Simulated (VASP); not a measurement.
# NaAl5O2 (P-3m1) in VASP: notebook

NaAl5O2 is run at these levels: PBE; tasks: relaxation of cell and atoms, single point.

Program: VASP 6.6.1. These are calculated values, not measurements. Logs are shortened: lines on timing, memory, paths and dates and some standing lists are left out, and cuts for length are marked.

### 1 The cell of the first run

Symmetry: P-3m1, No. 164, trigonal system. The conventional cell has a = 2.890 Å, b = 2.890 Å, c = 14.734 Å, α = 90.00°, β = 90.00°, γ = 120.00°. Na (site symmetry -3m) has 6 O at 2.36 Å and 6 Na at 2.89 Å within 3.1 Å. Within 2.6 Å of Al (site symmetry 3m) lie 3 O at 1.98 Å. Within 3.7 Å of Al (site symmetry 3m) lie 12 Al at 2.84 to 2.89 Å and 1 O at 3.36 Å. Within 3.8 Å of Al (site symmetry -3m) lie 12 Al at 2.87 to 2.89 Å. Within 2.6 Å of O (site symmetry 3m) lie 3 Al at 1.98 Å and 3 Na at 2.36 Å.

### 2 Relaxation of cell and atoms, PBE

Input file INCAR:

```
  ALGO = Normal
  EDIFF = 1E-6
  EDIFFG = -0.01
  ENCUT = 600
  GGA = PE
  IBRION = 2
  ISIF = 3
  ISMEAR = 0
  LASPH = T
  LCHARG = F
  LREAL = F
  LWAVE = F
  NELM = 60
  NSW = 100
  PREC = Accurate
  SIGMA = 0.1
```

Input file KPOINTS:

```
k-points
0
Gamma
  12 12 2
```

Input file POSCAR:

```
NaAl5O2
1.0
    2.8896989934      0.0000000000      0.0000000000
   -1.4448494967      2.5025527376      0.0000000000
    0.0000000000      0.0000000000     14.7336663747
Na Al O
1 5 2
Direct
    0.0000000000      0.0000000000      0.0000000000
    0.6666666667      0.3333333333      0.1851882090
    0.3333333333      0.6666666667      0.8148117910
    0.3333333333      0.6666666667      0.3414058829
    0.0000000000      0.0000000000      0.5000000000
    0.6666666667      0.3333333333      0.6585941171
    0.3333333333      0.6666666667      0.1130735935
    0.6666666667      0.3333333333      0.8869264065
```

Potentials or basis: VASP PAW PBE potentials, release 64 (Na_pv, Al, O).

Command:

```console
cat potpaw_PBE.64/Na_pv/POTCAR potpaw_PBE.64/Al/POTCAR potpaw_PBE.64/O/POTCAR > POTCAR
mpirun -np 1 vasp_std > vasp.out
```

OUTCAR:

```text
EDIFF = 1E-6
   EDIFFG = -0.01
   ENCUT = 600
   GGA = PE
   IBRION = 2
   ISIF = 3
   ISMEAR = 0
   LASPH = T
   LREAL = F
   NELM = 60
   NSW = 100
   PREC = Accurate

 ion  position               nearest neighbor table
   1  0.000  0.000  0.000-   7 2.36   8 2.36   8 2.36   7 2.36   8 2.36   7 2.36
   2  0.667  0.333  0.185-   7 1.98   7 1.98   7 1.98   4 2.84   4 2.84   4 2.84
   3  0.333  0.667  0.815-   8 1.98   8 1.98   8 1.98   6 2.84   6 2.84   6 2.84
   4  0.333  0.667  0.341-   2 2.84   2 2.84   2 2.84   5 2.87   5 2.87   5 2.87
   5  0.000  0.000  0.500-   4 2.87   6 2.87   6 2.87   4 2.87   6 2.87   4 2.87
   6  0.667  0.333  0.659-   3 2.84   3 2.84   3 2.84   5 2.87   5 2.87   5 2.87
   7  0.333  0.667  0.113-   2 1.98   2 1.98   2 1.98   1 2.36   1 2.36   1 2.36
   8  0.667  0.333  0.887-   3 1.98   3 1.98   3 1.98   1 2.36   1 2.36   1 2.36

  LATTYP: Found a hexagonal cell.
 ALAT       =     2.8896989934
 C/A-ratio  =     5.0986855061

  Lattice vectors:

 A1 = (   2.8896989934,   0.0000000000,   0.0000000000)
 A2 = (  -1.4448494967,   2.5025527376,   0.0000000000)
 A3 = (   0.0000000000,   0.0000000000,  14.7336663747)

Analysis of symmetry for initial positions (statically):
=====================================================================
 Subroutine PRICEL returns:
 Original cell was already a primitive cell.

 Routine SETGRP: Setting up the symmetry group for a
 hexagonal supercell.

 Subroutine GETGRP returns: Found 12 space group operations
 (whereof 12 operations were pure point group operations)
 out of a pool of 24 trial point group operations.

The static configuration has the point symmetry D_3d.

Analysis of symmetry for dynamics (positions and initial velocities):
=====================================================================
 Subroutine PRICEL returns:
 Original cell was already a primitive cell.

 Routine SETGRP: Setting up the symmetry group for a
 hexagonal supercell.

 Subroutine GETGRP returns: Found 12 space group operations
 (whereof 12 operations were pure point group operations)
 out of a pool of 24 trial point group operations.

The dynamic configuration has the point symmetry D_3d.

 Subroutine INISYM returns: Found 12 space group operations
 (whereof 12 operations are pure point group operations),
 and found     1 'primitive' translations

----------------------------------------------------------------------------------------

                                     Primitive cell

  volume of cell :     106.5483

  direct lattice vectors                    reciprocal lattice vectors
     2.889698993  0.000000000  0.000000000     0.346056805  0.199795989  0.000000000
    -1.444849497  2.502552738  0.000000000     0.000000000  0.399591979  0.000000000
     0.000000000  0.000000000 14.733666375     0.000000000  0.000000000  0.067871769

  length of vectors
     2.889698993  2.889698993 14.733666375     0.399591979  0.399591979  0.067871769

  position of ions in fractional coordinates (direct lattice)
     0.000000000  0.000000000  0.000000000
     0.666666667  0.333333333  0.185188209
     0.333333333  0.666666667  0.814811791
     0.333333333  0.666666667  0.341405883
     0.000000000  0.000000000  0.500000000
     0.666666667  0.333333333  0.658594117
     0.333333333  0.666666667  0.113073593
     0.666666667  0.333333333  0.886926407

  ion indices of the primitive-cell ions
   primitive index   ion index
                 1           1
                 2           2
                 3           3
                 4           4
                 5           5
                 6           6
                 7           7
                 8           8

----------------------------------------------------------------------------------------

 KPOINTS: k-points

Automatic generation of k-mesh.
 Grid dimensions read from file:
 generate k-points for:   12   12    2

 Generating k-lattice:

  Cartesian coordinates                     Fractional coordinates (reciprocal lattice)
     0.028838067  0.016649666  0.000000000     0.083333333  0.000000000  0.000000000
     0.000000000  0.033299332  0.000000000     0.000000000  0.083333333  0.000000000
     0.000000000  0.000000000  0.033935884     0.000000000  0.000000000  0.500000000

  Length of vectors
     0.033299332  0.033299332  0.033935884

  Shift w.r.t. Gamma in fractional coordinates (k-lattice)
     0.000000000  0.000000000  0.000000000

 Subroutine IBZKPT returns following result:
 ===========================================

 Found     38 irreducible k-points:

 Following reciprocal coordinates:
            Coordinates               Weight
  0.000000  0.000000  0.000000      1.000000
  0.083333 -0.000000  0.000000      6.000000
  0.166667 -0.000000  0.000000      6.000000
  0.250000 -0.000000  0.000000      6.000000
  0.333333  0.000000  0.000000      6.000000
  0.416667 -0.000000  0.000000      6.000000
[... 16 lines left out ...]
  0.250000 -0.000000  0.500000      6.000000
  0.333333  0.000000  0.500000      6.000000
 [... further k-points ...]
   k-points           NKPTS =     38   k-points in BZ     NKDIM =     38   number of bands    NBANDS=     22
   number of dos      NEDOS =    301   number of ions     NIONS =      8
   total plane-waves  NPLWV =  69120
   dimension x,y,z NGX =    24 NGY =   24 NGZ =  120
   dimension x,y,z NGXF=    48 NGYF=   48 NGZF=  240
   ions per type =               1   5   2
   NGX,Y,Z   is equivalent  to a cutoff of  13.81, 13.81, 13.54 a.u.
   NGXF,Y,Z  is equivalent  to a cutoff of  27.61, 27.61, 27.08 a.u.
 SYSTEM =  unknown system
   PREC   = accura    normal or accurate (medium, high low for compatibility)
   ISTART =      0    job   : 0-new  1-cont  2-samecut
   ICHARG =      2    charge: 1-file 2-atom 10-const
   ISPIN  =      1    spin polarized calculation?
   LNONCOLLINEAR =      F non collinear calculations
   LSORBIT =      F    spin-orbit coupling
   LASPH  =      T    aspherical Exc in radial PAW
   ENCUT  =  600.0 eV  44.10 Ry    6.64 a.u.   5.77  5.77 29.43*2*pi/ulx,y,z
   NELM   =     60;   NELMIN=  2; NELMDL= -5     # of ELM steps
   EDIFF  = 0.1E-05   stopping-criterion for ELM
   LREAL  =      F    real-space projection
   EDIFFG = -.1E-01   stopping-criterion for IOM
   NSW    =    100    number of steps for IOM
   IBRION =      2    ionic relax: 0-MD 1-quasi-New 2-CG
   NFREE  =      1    steps in history (QN), initial steepest desc. (CG)
   ISIF   =      3    stress and relaxation
   ISYM   =      2    0-nonsym 1-usesym 2-fastsym
   POTIM  = 0.5000    time-step for ionic-motion
   TEBEG  =    0.0;   TEEND  =   0.0 temperature during run
   PSTRESS=    0.0 pullay stress
   NELECT =      34.0000    total number of electrons
   NUPDOWN=      -1.0000    fix difference up-down
   EMIN   =  10.00;   EMAX   =-10.00  energy-range for DOS
   EFERMI =   0.00;   METHOD = LEGACY
   ISMEAR =     0;   SIGMA  =   0.10  broadening in eV -4-tet -1-fermi 0-gaus
   EFERMI_NEDOS =   21; number of points for ismear=-14 and -15
   IALGO  =     38    algorithm
   IMIX   =      4    mixing-type and parameters
     AMIX     =   0.40;   BMIX     =  1.00
     AMIX_MAG =   1.60;   BMIX_MAG =  1.00
  volume/ion in A,a.u.               =      13.32        89.88
  Fermi-wavevector in a.u.,A,eV,Ry     =   1.118714  2.114062 17.027964  1.251520
  Thomas-Fermi vector in A             =   2.255347
   LORBIT       =      0    0 simple, 1 ext, 2 COOP (PROOUT), +10 PAW based schemes
   GGA     = PE    functional components
   LHFCALC =     F    Hartree Fock is set to
   AEXX    =    0.0000 exact exchange contribution
   IVDW    =     0    specifies the selected vdW correction
   LEPSILON=     F    determine dielectric tensor
   LRPA    =     F    only Hartree local field effects (RPA)
 conjugate gradient relaxation of ions
 non-spin polarized calculation
 Gauss-broadening in eV      SIGMA  =   0.10
  energy-cutoff  :      600.00
  volume of cell :      106.55
 maximum number of plane-waves:      3580
 NGX is ok and might be reduce to    24
   NGX = 11   NGY = 11   NGZ = 59

--------------------------------------- Ionic step        1  -------------------------------------------

 number of electron      33.9999993 magnetization

 Free energy of the ion-electron system (eV)
  ---------------------------------------------------
  ext. energy  EPLUGINS =         0.00000000
  ---------------------------------------------------
  free energy    TOTEN  =       -38.47430478 eV

  energy without entropy =      -38.46330394  energy(sigma->0) =      -38.46880436

------------------------ aborting loop because EDIFF is reached ----------------------------------------

  FORCE on cell =-STRESS in cart. coord.  units (eV):
  Direction    XX          YY          ZZ          XY          YZ          ZX
  --------------------------------------------------------------------------------------
  -------------------------------------------------------------------------------------
  Total        0.3032841      0.3032841     -0.6031325     -0.0000000      0.0000000     -0.0000000
  in kB        4.5605114      4.5605114     -9.0693595     -0.0000000      0.0000000     -0.0000000
  external PRESSURE =       0.0172211 kB  Pullay stress =       0.0000000 kB
[... 107 lines left out ...]
  FREE ENERGIE OF THE ION-ELECTRON SYSTEM (eV)
  ---------------------------------------------------
  free  energy   TOTEN  =       -38.4791853812 eV

  energy  without entropy=      -38.4675322211  energy(sigma->0) =      -38.47335880

[... ionic steps 4 to 10 ...]

--------------------------------------- Ionic step       11  -------------------------------------------

 number of electron      33.9999998 magnetization

------------------------ aborting loop because EDIFF is reached ----------------------------------------
[... 79 lines left out ...]
--------------------------------------- Ionic step       13  -------------------------------------------

 number of electron      33.9999998 magnetization

 Free energy of the ion-electron system (eV)
  ---------------------------------------------------
  ext. energy  EPLUGINS =         0.00000000
  ---------------------------------------------------
  free energy    TOTEN  =       -38.48541140 eV

  energy without entropy =      -38.47394362  energy(sigma->0) =      -38.47967751

 E-fermi :   7.9307     XC(G=0): -10.3953

 val. band max:        7.9176531656   @ k =   0.3333   0.0000   0.0000
 cond. band min:       7.9420606239   @ k =   0.5000  -0.0000   0.0000
 fundamental gap:      0.0244074583
 Fermi energy:         7.9307295578

 k-point     1 :       0.0000    0.0000    0.0000
  band No.  band energies     occupation
      1     -17.5528      2.00000
      2     -17.3949      2.00000
      3     -17.3949      2.00000
      4     -13.4782      2.00000
      5     -13.2681      2.00000
      6      -2.8295      2.00000
[... 589 lines left out ...]
     21      11.3394      0.00000
     22      12.2084      0.00000

 [... further k-points ...]
[... 5 lines left out ...]
  --------------------------------------------------------------------------------------
  -------------------------------------------------------------------------------------
  Total       -0.0095820     -0.0095820     -0.0203602      0.0000000      0.0000000      0.0000000
  in kB       -0.1440922     -0.1440922     -0.3061715      0.0000000      0.0000000      0.0000000
  external PRESSURE =      -0.1981186 kB  Pullay stress =       0.0000000 kB
[... 23 lines left out ...]
  FREE ENERGIE OF THE ION-ELECTRON SYSTEM (eV)
  ---------------------------------------------------
  free  energy   TOTEN  =       -38.4854113991 eV

  energy  without entropy=      -38.4739436211  energy(sigma->0) =      -38.47967751

 reached required accuracy - stopping structural energy minimisation
```

It took 7.7 min on 1 thread of Intel Xeon Platinum 8259CL at 2.50GHz (Skylake/Cascade Lake), shared host; peak memory 0.31 GiB.

Results:

* Free energy: -38.4854 eV
* Energy gained by relaxing: 1.4 meV/atom
* Ionic steps: 13
* Pressure after relaxing: 0.0 GPa
* Largest force after relaxing: 0.004 eV/Å
* Band gap on the k mesh: zero (band 17 reaches 9.88 eV, above the bottom of band 18 at 6.98 eV)

Forces on the atoms (eV/Å):
```
Na   0.000  0.000  0.000
Al   0.000  0.000  0.003
Al   0.000  0.000 -0.003
Al   0.000  0.000  0.001
Al   0.000  0.000  0.000
Al   0.000  0.000 -0.001
O    0.000  0.000  0.004
O    0.000  0.000 -0.004
```

Step by step:
```csv
step,energy change (eV),largest force (eV/Å),pressure (GPa),volume (Å³)
1,0.0000,0.1377,0.00,106.55
2,-0.0040,0.1089,0.09,106.55
3,-0.0049,0.1846,0.16,106.55
4,-0.0073,0.1023,-0.10,106.70
5,-0.0079,0.0642,-0.27,106.81
6,-0.0091,0.0697,-0.08,106.57
7,-0.0099,0.0762,0.18,106.26
8,-0.0100,0.0779,0.22,106.19
9,-0.0107,0.0264,0.11,106.35
10,-0.0109,0.0449,0.07,106.46
11,-0.0110,0.0202,-0.11,106.62
12,-0.0110,0.0159,-0.07,106.59
13,-0.0111,0.0039,-0.02,106.54
```

Final structure:
```
Na Al O
1.0
     2.90025    0.00000    0.00000
    -1.45012    2.51169    0.00000
     0.00000    0.00000   14.62606
Na Al O
1 5 2
Cartesian
  2.9002 0.0000 0.0000
  1.4501 0.8372 2.7356
  0.0000 1.6745 11.8904
  0.0000 1.6745 5.0320
  1.4501 2.5117 7.3130
  1.4501 0.8372 9.5941
  0.0000 1.6745 1.6775
  1.4501 0.8372 12.9485
```

(Continued in part 2 of 2.)
